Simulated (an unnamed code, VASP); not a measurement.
One calculation of BiB2P, two programs

INCAR

```
PREC = Accurate
ENCUT = 520
EDIFF = 1E-6
ISMEAR = -1
SIGMA = 0.02
LREAL = False
LASPH = True
NELM = 100
ALGO = Normal
ISIF = 2
LWAVE = False
LCHARG = False
GGA = PE
NBANDS = 21
```

Contents of KPOINTS:

```
regular mesh
0
Gamma
  8 8 6
```

File POSCAR:

```
BiB2P
1.0
    3.5008510552      0.0000000000      0.0000000000
    0.0000000000      3.5008510552      0.0000000000
    0.0000000000      0.0000000000      5.0849639669
P B Bi
1 2 1
Direct
    0.0000000000      0.0000000000      0.0000000000
    0.0000000000      0.5000000000      0.7953522909
    0.5000000000      0.0000000000      0.2046477091
    0.5000000000      0.5000000000      0.5000000000
```

Input for the unnamed code:

```yaml
crystal:
  lattice:
    - [3.5008510552, 0.0, 0.0]
    - [0.0, 3.5008510552, 0.0]
    - [0.0, 0.0, 5.0849639669]
  atoms:
    - { symbol: P, position: [0.0, 0.0, 0.0] }
    - { symbol: B, position: [0.0, 0.5, 0.7953522909] }
    - { symbol: Bi, position: [0.5, 0.5, 0.5] }
    - { symbol: B, position: [0.5, 0.0, 0.2046477091] }
kpoints:
  mp_grid: { grid: [8, 8, 6] }
  band_path:
    path:
      - [0.0, 0.0, 0.0]
      - [0.0, 0.5, 0.0]
      - [0.5, 0.5, 0.0]
      - [0.0, 0.0, 0.5]
      - [0.0, 0.5, 0.5]
      - [0.5, 0.5, 0.5]
    npoints: 1
hamiltonian:
  xc: pbe
scf:
  occupations: { method: fermi_dirac, width: 0.02 }
  n_extra_bands: 5
output:
  forces: true
  stress: true
  eigenvalues: true
```

Alike in both runs: task single point; functional PBE; k mesh 8 × 8 × 6; occupations fermi-dirac, width 0.02 eV; no spin polarisation.

|  | VASP | unnamed code |
| --- | --- | --- |
| version | VASP 6.6.1 | unnamed code |
| potentials or method | VASP PAW PBE potentials, release 64 (P, B, Bi_d) | plane waves, PAW |
| plane-wave cutoff (eV) | 520 | 420 |
| valence electrons in the cell | 26 | 26 |

|  | VASP | unnamed code | unnamed code less VASP |
| --- | --- | --- | --- |
| pressure (GPa) | 1.2 | 1.4 | +0.12 |
| rms of the force components (eV/Å) | 0.035 | 0.034 | -0.0008 |

Spin-orbit coupling is off throughout.

Run times:

|  | unnamed code | VASP |
| --- | --- | --- |
| wall time | 4.6 s | not given |
| run on | 2 threads | 1 core |
| processor | Intel Xeon Platinum 8375C (Ice Lake) | Intel Xeon 6975P-C (Granite Rapids) |
| launch command | `dft run input.yaml --threads 2 --pin off --max-ram 2764MiB --backend cpu --events-out ev --progress --plain --runs-dir out` | `mpirun -np 1 vasp_std > vasp.out` |

Each time is that of a single run on a host shared with other jobs, which can slow it. A run may also have computed things that aren't shown. The unnamed code was a development build.
